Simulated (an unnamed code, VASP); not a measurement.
## One calculation of Ag, two programs

```
CELL_PARAMETERS angstrom
-1.69319 1.69319 1.61256
1.69319 -1.69319 1.61256
1.69319 1.69319 -1.61256
ATOMIC_POSITIONS crystal
Ag 0.00000 0.00000 0.00000
```

Change from the starting cell: strain +0.050 along x and y, +0.000 along z, atoms carried along.

Alike in both runs: task single point; functional PBEsol; k mesh 26 × 26 × 26; occupations gaussian, width 0.15 eV; no spin polarisation.

```csv
,VASP,unnamed code
version,VASP 6.6.1,unnamed code
potentials or method,"VASP PAW PBE potentials, release 64 (Ag)","scalar-relativistic, plane waves, PAW"
plane-wave cutoff (eV),520,420
valence electrons in the cell,11,19
```

```tsv
	VASP	unnamed code	unnamed code less VASP
gap on the k mesh at the Fermi level (eV)	none	none	-
pressure (GPa)	-8.6	-8.5	+0.04
traceless stress, the component that is largest in VASP (GPa)	-0.31	-0.31	-0.005
```

VASP's potentials were made for PBE, not for PBEsol. A gap of «none» marks a metal or a gap that the smearing closes. VASP's potentials hold 11 valence electrons a cell and the unnamed code's 19, so a difference there can come from the potentials and not from the codes.

How long it took:

- unnamed code: 5.8 s of wall time on 2 threads of an Intel Xeon 6975P-C (Granite Rapids), started by `dft run input.yaml --threads 2 --pin off --max-ram 5120MiB --backend cpu --events-out ev --progress --plain --runs-dir out`.

Each time is that of a single run on a shared host, so it is rough. A time includes anything else that the run computed. The unnamed code was a development build. These times show the scale of the cost.
